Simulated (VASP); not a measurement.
# OsBrCl in VASP: a series of runs, part 2 of 2

VASP 6.6.1. Earlier steps stand in the parts before.

## (3) Single point, LDA

INCAR reads:

```
SYSTEM = OsBrCl
PREC     = Accurate       ! precision mode
ENCUT    = 520            ! plane-wave cutoff, eV
EDIFF    = 1E-6           ! SCF threshold, eV
ISMEAR   = 0              ! smearing method
SIGMA    = 0.01           ! smearing width, eV
LREAL    = .FALSE.        ! projectors in reciprocal space
LASPH    = .TRUE.         ! aspherical terms in the spheres
NELM     = 100            ! most SCF steps
ALGO     = Normal         ! electronic algorithm
ISIF     = 2              ! what is computed and relaxed
LWAVE    = .FALSE.        ! write WAVECAR
LCHARG   = .FALSE.        ! write CHGCAR
LDIPOL   = .TRUE.       
IDIPOL   = 3            
DIPOL    = 0.5 0.5 0.301
NBANDS   = 18             ! bands
```

KPOINTS reads:

```
Automatic mesh
0
G
  12 12 1
  0 0 0
```

POSCAR reads:

```
OsBrCl
1.0
    3.7160303844      0.0000000000      0.0000000000
   -1.8580151922      3.2181767141      0.0000000000
    0.0000000000      0.0000000000     29.9062340536
Os Cl Br
1 1 1
Direct
    0.0000000000      0.0000000000      0.3016662236
    0.3333333333      0.6666666667      0.3418530660
    0.6666666667      0.3333333333      0.2593025084
```

Potentials or basis: VASP PAW LDA potentials, release 64 (Os, Cl, Br).

Command:

```console
> cat potpaw_LDA.64/Os/POTCAR potpaw_LDA.64/Cl/POTCAR potpaw_LDA.64/Br/POTCAR > POTCAR
> mpirun -np 1 vasp_std > vasp.out
```

OUTCAR:

```text
SYSTEM = OsBrCl
   PREC = Accurate
   ENCUT = 520
   EDIFF = 1E-6
   ISMEAR = 0
   LREAL = .FALSE.
   LASPH = .TRUE.
   NELM = 100
   ISIF = 2

 ion  position               nearest neighbor table
   1  0.000  0.000  0.302-   2 2.46   2 2.46   2 2.46   3 2.49   3 2.49   3 2.49
   2  0.333  0.667  0.342-   1 2.46   1 2.46   1 2.46
   3  0.667  0.333  0.259-   1 2.49   1 2.49   1 2.49

  LATTYP: Found a hexagonal cell.
 ALAT       =     3.7160303844
 C/A-ratio  =     8.0478981494

  Lattice vectors:

 A1 = (   3.7160303844,   0.0000000000,   0.0000000000)
 A2 = (  -1.8580151922,   3.2181767141,   0.0000000000)
 A3 = (   0.0000000000,   0.0000000000,  29.9062340536)

Analysis of symmetry for initial positions (statically):
=====================================================================
 Subroutine PRICEL returns:
 Original cell was already a primitive cell.

 Routine SETGRP: Setting up the symmetry group for a
 hexagonal supercell.

 Subroutine GETGRP returns: Found  6 space group operations
 (whereof  6 operations were pure point group operations)
 out of a pool of 24 trial point group operations.

The static configuration has the point symmetry C_3v.

Analysis of symmetry for dynamics (positions and initial velocities):
=====================================================================
 Subroutine PRICEL returns:
 Original cell was already a primitive cell.

 Routine SETGRP: Setting up the symmetry group for a
 hexagonal supercell.

 Subroutine GETGRP returns: Found  6 space group operations
 (whereof  6 operations were pure point group operations)
 out of a pool of 24 trial point group operations.

The dynamic configuration has the point symmetry C_3v.

 Subroutine INISYM returns: Found  6 space group operations
 (whereof  6 operations are pure point group operations),
 and found     1 'primitive' translations

----------------------------------------------------------------------------------------

                                     Primitive cell

  volume of cell :     357.6439

  direct lattice vectors                    reciprocal lattice vectors
     3.716030384  0.000000000  0.000000000     0.269104366  0.155367478  0.000000000
    -1.858015192  3.218176714  0.000000000     0.000000000  0.310734956  0.000000000
     0.000000000  0.000000000 29.906234054     0.000000000  0.000000000  0.033437844

  length of vectors
     3.716030384  3.716030384 29.906234054     0.310734956  0.310734956  0.033437844

  position of ions in fractional coordinates (direct lattice)
     0.000000000  0.000000000  0.301666224
     0.333333333  0.666666667  0.341853066
     0.666666667  0.333333333  0.259302508

  ion indices of the primitive-cell ions
   primitive index   ion index
                 1           1
                 2           2
                 3           3

----------------------------------------------------------------------------------------

 KPOINTS: Automatic mesh

Automatic generation of k-mesh.
 Grid dimensions read from file:
 generate k-points for:   12   12    1

 Generating k-lattice:

  Cartesian coordinates                     Fractional coordinates (reciprocal lattice)
     0.022425364  0.012947290  0.000000000     0.083333333  0.000000000  0.000000000
     0.000000000  0.025894580  0.000000000     0.000000000  0.083333333  0.000000000
     0.000000000  0.000000000  0.033437844     0.000000000  0.000000000  1.000000000

  Length of vectors
     0.025894580  0.025894580  0.033437844

  Shift w.r.t. Gamma in fractional coordinates (k-lattice)
     0.000000000  0.000000000  0.000000000

 Subroutine IBZKPT returns following result:
 ===========================================

 Found     19 irreducible k-points:

 Following reciprocal coordinates:
            Coordinates               Weight
  0.000000  0.000000  0.000000      1.000000
  0.083333  0.000000  0.000000      6.000000
  0.166667  0.000000  0.000000      6.000000
  0.250000  0.000000  0.000000      6.000000
  0.333333  0.000000  0.000000      6.000000
  0.416667  0.000000  0.000000      6.000000
[... 11 lines left out ...]
  0.333333  0.250000  0.000000     12.000000
  0.333333  0.333333  0.000000      2.000000
   k-points           NKPTS =     19   k-points in BZ     NKDIM =     19   number of bands    NBANDS=     18
   number of dos      NEDOS =    301   number of ions     NIONS =      3
   total plane-waves  NPLWV = 175616
   dimension x,y,z NGX =    28 NGY =   28 NGZ =  224
   dimension x,y,z NGXF=    56 NGYF=   56 NGZF=  448
   ions per type =               1   1   1
   NGX,Y,Z   is equivalent  to a cutoff of  12.53, 12.53, 12.45 a.u.
   NGXF,Y,Z  is equivalent  to a cutoff of  25.05, 25.05, 24.90 a.u.
 SYSTEM =  OsBrCl
   PREC   = accura    normal or accurate (medium, high low for compatibility)
   ISTART =      0    job   : 0-new  1-cont  2-samecut
   ICHARG =      2    charge: 1-file 2-atom 10-const
   ISPIN  =      1    spin polarized calculation?
   LNONCOLLINEAR =      F non collinear calculations
   LSORBIT =      F    spin-orbit coupling
   LASPH  =      T    aspherical Exc in radial PAW
   ENCUT  =  520.0 eV  38.22 Ry    6.18 a.u.   6.91  6.91 55.61*2*pi/ulx,y,z
   NELM   =    100;   NELMIN=  2; NELMDL= -5     # of ELM steps
   EDIFF  = 0.1E-05   stopping-criterion for ELM
   LREAL  =      F    real-space projection
   EDIFFG = 0.1E-04   stopping-criterion for IOM
   NSW    =      0    number of steps for IOM
   IBRION =     -1    ionic relax: 0-MD 1-quasi-New 2-CG
   NFREE  =      0    steps in history (QN), initial steepest desc. (CG)
   ISIF   =      2    stress and relaxation
   ISYM   =      2    0-nonsym 1-usesym 2-fastsym
   POTIM  = 0.5000    time-step for ionic-motion
   TEBEG  =    0.0;   TEEND  =   0.0 temperature during run
   PSTRESS=    0.0 pullay stress
   NELECT =      22.0000    total number of electrons
   NUPDOWN=      -1.0000    fix difference up-down
   EMIN   =  10.00;   EMAX   =-10.00  energy-range for DOS
   EFERMI =   0.00;   METHOD = LEGACY
   ISMEAR =     0;   SIGMA  =   0.01  broadening in eV -4-tet -1-fermi 0-gaus
   EFERMI_NEDOS =   21; number of points for ismear=-14 and -15
   IALGO  =     38    algorithm
   IMIX   =      4    mixing-type and parameters
     AMIX     =   0.40;   BMIX     =  1.00
     AMIX_MAG =   1.60;   BMIX_MAG =  1.00
  volume/ion in A,a.u.               =     119.21       804.50
  Fermi-wavevector in a.u.,A,eV,Ry     =   0.646247  1.221230  5.682278  0.417636
  Thomas-Fermi vector in A             =   1.714168
   LORBIT       =      0    0 simple, 1 ext, 2 COOP (PROOUT), +10 PAW based schemes
   GGA     = CA    functional components
   LHFCALC =     F    Hartree Fock is set to
   AEXX    =    0.0000 exact exchange contribution
   IVDW    =     0    specifies the selected vdW correction
   LEPSILON=     F    determine dielectric tensor
   LRPA    =     F    only Hartree local field effects (RPA)
 non-spin polarized calculation
 Gauss-broadening in eV      SIGMA  =   0.01
  energy-cutoff  :      520.00
  volume of cell :      357.64
 maximum number of plane-waves:      9672
 NGX is ok and might be reduce to    28
   NGX = 13   NGY = 13   NGZ =111

 number of electron      21.9999997 magnetization

 dipolmoment           0.000000      0.000000      0.044540 electrons x Angstroem

 Free energy of the ion-electron system (eV)
  ---------------------------------------------------
  ext. energy  EPLUGINS =         0.00000000
  ---------------------------------------------------
  free energy    TOTEN  =       -16.17640307 eV

  energy without entropy =      -16.17640307  energy(sigma->0) =      -16.17640307

 E-fermi :  -2.9102     XC(G=0):  -2.1920

 val. band max:       -2.9897172841   @ k =   0.2500   0.0000   0.0000
 cond. band min:      -1.8447457390   @ k =   0.2500   0.0000   0.0000
 fundamental gap:      1.1449715452
 Fermi energy:        -2.9102071765

 k-point     1 :       0.0000    0.0000    0.0000
  band No.  band energies     occupation
      1     -20.7072      2.00000
      2     -19.4437      2.00000
      3      -9.7855      2.00000
      4      -9.3760      2.00000
      5      -9.3760      2.00000
      6      -6.7622      2.00000
[... 376 lines left out ...]
      5      -9.4464      2.00000
      6      -7.9135      2.00000
[... 10 lines left out ...]
     17       4.3667      0.00000
     18       4.6927      0.00000

------------------------ aborting loop because EDIFF is reached ----------------------------------------

 vacuum level on the upper side and lower side of the slab       (xc-potential included)         0.324        -0.338

  FORCE on cell =-STRESS in cart. coord.  units (eV):
  Direction    XX          YY          ZZ          XY          YZ          ZX
  --------------------------------------------------------------------------------------
  -------------------------------------------------------------------------------------
  Total       -2.2551753     -2.2551753     -1.9086874      0.0000000     -0.0000000     -0.0000000
  in kB      -10.1027598    -10.1027598     -8.5505591      0.0000000     -0.0000000     -0.0000000
  external PRESSURE =      -9.5853595 kB  Pullay stress =       0.0000000 kB

 VOLUME and BASIS-vectors are now :
 -----------------------------------------------------------------------------
  energy-cutoff  :      520.00
  volume of cell :      357.64
      direct lattice vectors                 reciprocal lattice vectors
     3.716030384  0.000000000  0.000000000     0.269104366  0.155367478  0.000000000
    -1.858015192  3.218176714  0.000000000     0.000000000  0.310734956  0.000000000
     0.000000000  0.000000000 29.906234054     0.000000000  0.000000000  0.033437844

 POSITION                                       TOTAL-FORCE (eV/Angst)
 -----------------------------------------------------------------------------------
      0.00000      0.00000      9.02170        -0.000000     -0.000000     -0.106191
     -0.00000      2.14545     10.22354         0.000000     -0.000000     -0.704567
      1.85802      1.07273      7.75476        -0.000000      0.000000      0.810759
 -----------------------------------------------------------------------------------
    total drift:                                0.000000     -0.000000      0.000395

  FREE ENERGIE OF THE ION-ELECTRON SYSTEM (eV)
  ---------------------------------------------------
  free  energy   TOTEN  =       -16.1764030715 eV

  energy  without entropy=      -16.1764030715  energy(sigma->0) =      -16.17640307

 vacuum level on the upper side and lower side of the slab         2.011         1.337
```

Run time: 1.8 min. Hardware: 1 thread of Intel Xeon 6975P-C (Granite Rapids), shared host; peak memory 0.42 GiB.

What came out:

```yaml
Free_energy: -16.1764 eV
Largest_force: 0.811 eV/Å
Band_gap_on_the_k_mesh: 1.15 eV
```

Forces in eV/Å, atoms in the order of the input:
```
Os   0.000  0.000 -0.106
Cl   0.000  0.000 -0.705
Br   0.000  0.000  0.811
```

Caveat: spin-orbit coupling is left out, which moves the levels of the heavy elements.

## (4) Single point, PBE

This run uses another cell than the first one.

INCAR reads:

```
SYSTEM = OsBrCl
ALGO = Normal
DIPOL = 0.5 0.5 0.301
EDIFF = 1E-6
ENCUT = 520
GGA = PE
IDIPOL = 3
ISIF = 2
ISMEAR = -1
LASPH = .True.
LCHARG = .False.
LDIPOL = .True.
LREAL = .False.
LWAVE = .False.
NBANDS = 18
NELM = 80
PREC = Accurate
SIGMA = 0.02
```

KPOINTS reads:

```
k-points
0
Gamma
  12 12 1
  0 0 0
```

POSCAR reads:

```
OsBrCl
1.0
    3.7495462297      0.0000000000      0.0000000000
   -1.8747731148      3.2472022876      0.0000000000
    0.0000000000      0.0000000000     29.9062340536
Os Cl Br
1 1 1
Direct
    0.0000000000      0.0000000000      0.3015519955
    0.3333333333      0.6666666667      0.3411622137
    0.6666666667      0.3333333333      0.2601075888
```

Potentials or basis: VASP PAW PBE potentials, release 64 (Os, Cl, Br).

Command:

```console
> cat potpaw_PBE.64/Os/POTCAR potpaw_PBE.64/Cl/POTCAR potpaw_PBE.64/Br/POTCAR > POTCAR
> mpirun -np 1 vasp_std > vasp.out
```

Wall time 2 min (1 thread of Intel Xeon 6975P-C (Granite Rapids), shared host); peak memory 0.52 GiB.

It converged, with:

| Quantity | Value |
| --- | --- |
| Free energy | -13.8667 eV |
| Largest force | 0.051 eV/Å |
| Band gap on the k mesh | 1.27 eV |

Forces on the atoms (eV/Å):
```
Os   0.000  0.000 -0.003
Cl   0.000  0.000  0.051
Br   0.000  0.000 -0.048
```

Levels at points of the mesh, in eV from the valence-band top:
```
           k point  band 7  band 8  band 9  band 10  band 11  band 12  band 13  band 14  band 15  band 16
(0.00, 0.00, 0.00)   -3.64   -3.64   -1.38    -1.38    -0.32     2.26     2.26     2.89     3.98     4.23
(0.50, 0.00, 0.00)   -4.89   -4.21   -1.27    -0.58    -0.55     2.07     2.19     4.33     5.00     6.69
```

Caveat: spin-orbit coupling is left out, which moves the levels of the heavy elements.

## (5) Single point, r2SCAN

POSCAR reads:

```
OsBrCl
1.0
    3.7160303844      0.0000000000      0.0000000000
   -1.8580151922      3.2181767141      0.0000000000
    0.0000000000      0.0000000000     29.9062340536
Os Cl Br
1 1 1
Direct
    0.0000000000      0.0000000000      0.3016662236
    0.3333333333      0.6666666667      0.3418530660
    0.6666666667      0.3333333333      0.2593025084
```

INCAR.step1 reads:

```
SYSTEM = OsBrCl
  ALGO = Normal
  DIPOL = 0.5 0.5 0.301
  EDIFF = 1E-4
  ENCUT = 520
  GGA = PE
  IDIPOL = 3
  ISMEAR = -1
  LASPH = .TRUE.
  LCHARG = .FALSE.
  LDIPOL = .TRUE.
  LREAL = .FALSE.
  LWAVE = .TRUE.
  NBANDS = 18
  NELM = 100
  PREC = Accurate
  SIGMA = 0.02
```

INCAR.step2 reads:

```
SYSTEM = OsBrCl
  ALGO = Normal
  DIPOL = 0.5 0.5 0.301
  EDIFF = 1E-6
  ENCUT = 520
  IDIPOL = 3
  ISIF = 2
  ISMEAR = -1
  ISTART = 1
  LASPH = .TRUE.
  LCHARG = .FALSE.
  LDIPOL = .TRUE.
  LMIXTAU = .TRUE.
  LREAL = .FALSE.
  LWAVE = .FALSE.
  METAGGA = R2SCAN
  NBANDS = 18
  NELM = 100
  PREC = Accurate
  SIGMA = 0.02
```

KPOINTS reads:

```
k-points
0
G
  12 12 1
  0 0 0
```

Command:

```console
> cat potpaw_PBE.64/Os/POTCAR potpaw_PBE.64/Cl/POTCAR potpaw_PBE.64/Br/POTCAR > POTCAR
> cp INCAR.step1 INCAR
> mpirun -np 1 vasp_std > vasp.out
> cp INCAR.step2 INCAR
> mpirun -np 1 vasp_std > vasp.out
```

Run time: 10 min. Hardware: 1 thread of Intel Xeon 6975P-C (Granite Rapids), shared host; peak memory 0.55 GiB.

Results (log left out):

```
Free energy            : -71.9063 eV
Largest force          : 0.079 eV/Å
Band gap on the k mesh : 1.74 eV
```

Forces in eV/Å, atoms in the order of the input:
```
Os   0.000  0.000 -0.012
Cl   0.000  0.000  0.079
Br   0.000  0.000 -0.067
```

Levels at points of the mesh, in eV from the valence-band top:
| k point | band 8 | band 9 | band 10 | band 11 | band 12 | band 13 | band 14 | band 15 |
| --- | --- | --- | --- | --- | --- | --- | --- | --- |
| (0.00, 0.00, 0.00) | -3.68 | -1.38 | -1.38 | -0.32 | 2.62 | 2.62 | 3.58 | 4.54 |
| (0.50, 0.00, 0.00) | -4.37 | -1.30 | -0.53 | -0.52 | 2.60 | 2.66 | 4.79 | 5.60 |

Caveat: the PAW data sets were made with another functional, which shifts forces and pressure a little; spin-orbit coupling is left out, which moves the levels of the heavy elements.

## (6) Single point, r2SCAN

POSCAR is that of step 5.

INCAR.step1 reads:

```
ALGO = Normal ; DIPOL = 0.5 0.5 0.301
EDIFF = 1E-4 ; ENCUT = 520
GGA = PE ; IDIPOL = 3
ISMEAR = 0 ; LASPH = True
LCHARG = False ; LDIPOL = True
LREAL = False ; LWAVE = True
NBANDS = 18 ; NELM = 60
PREC = Accurate ; SIGMA = 0.01
```

INCAR.step2 reads:

```
ALGO = Normal ; DIPOL = 0.5 0.5 0.301
EDIFF = 1E-6 ; ENCUT = 520
IDIPOL = 3 ; ISIF = 2
ISMEAR = 0 ; ISTART = 1
LASPH = True ; LCHARG = False
LDIPOL = True ; LMIXTAU = True
LREAL = False ; LWAVE = False
METAGGA = R2SCAN ; NBANDS = 18
NELM = 60 ; PREC = Accurate
SIGMA = 0.01
```

KPOINTS reads:

```
k-points
0
Gamma
  12 12 1
```

Potentials or basis: VASP PAW PBE potentials, release 64 (Os, Cl, Br).

Command:

```console
> cat potpaw_PBE.64/Os/POTCAR potpaw_PBE.64/Cl/POTCAR potpaw_PBE.64/Br/POTCAR > POTCAR
> cp INCAR.step1 INCAR
> mpirun -np 1 vasp_std > vasp.out
> cp INCAR.step2 INCAR
> mpirun -np 1 vasp_std > vasp.out
```

Wall time 7.9 min (1 thread of Intel Xeon 6975P-C (Granite Rapids), shared host); peak memory 0.54 GiB.

Results (log left out):

| Quantity | Value |
| --- | --- |
| Free energy | -71.9062 eV |
| Largest force | 0.079 eV/Å |
| Band gap on the k mesh | 1.74 eV |

Forces on the atoms (eV/Å):
```
Os   0.000  0.000 -0.012
Cl   0.000  0.000  0.079
Br   0.000  0.000 -0.067
```

Levels at points of the mesh, in eV from the valence-band top:
```tsv
k point	band 8	band 9	band 10	band 11	band 12	band 13	band 14	band 15
(0.00, 0.00, 0.00)	-3.68	-1.38	-1.38	-0.32	2.62	2.62	3.59	4.54
(0.50, 0.00, 0.00)	-4.37	-1.30	-0.53	-0.52	2.61	2.66	4.80	5.61
```

Caveat: the PAW data sets were made with another functional, which shifts forces and pressure a little; spin-orbit coupling is left out, which moves the levels of the heavy elements.

## (7) Summary

| level | potentials or basis | cell | smearing | gap on the mesh (eV) | largest force (eV/Å) |
| --- | --- | --- | --- | --- | --- |
| PBE | VASP PAW PBE potentials, release 64 (Os, Cl, Br) | a = 3.716, b = 3.716, c = 29.906 Å, angles 90.0, 90.0, 120.0°, 3 atoms, atomic positions A | fermi-dirac 0.02 eV | 1.29 | 0.06 |
| LDA | VASP PAW LDA potentials, release 64 (Os, Cl, Br) | a = 3.716, b = 3.716, c = 29.906 Å, angles 90.0, 90.0, 120.0°, 3 atoms, atomic positions A | gaussian 0.01 eV | 1.15 | 0.81 |
| PBE | VASP PAW PBE potentials, release 64 (Os, Cl, Br) | a = 3.750, b = 3.750, c = 29.906 Å, angles 90.0, 90.0, 120.0°, 3 atoms, atomic positions B | fermi-dirac 0.02 eV | 1.27 | 0.05 |
| r2SCAN | VASP PAW PBE potentials, release 64 (Os, Cl, Br) | a = 3.716, b = 3.716, c = 29.906 Å, angles 90.0, 90.0, 120.0°, 3 atoms, atomic positions A | fermi-dirac 0.02 eV | 1.74 | 0.08 |
| r2SCAN | VASP PAW PBE potentials, release 64 (Os, Cl, Br) | a = 3.716, b = 3.716, c = 29.906 Å, angles 90.0, 90.0, 120.0°, 3 atoms, atomic positions A | gaussian 0.01 eV | 1.74 | 0.08 |

Alike in all rows: task single point; no spin polarisation; k mesh 12 × 12 × 1; cutoff (eV) 520.

Caveats: spin-orbit coupling is left out, which moves the levels of the heavy elements; the PAW data sets were made with another functional, which shifts forces and pressure a little (at least some runs).

Absolute energies hang on the potentials; compare differences alone.
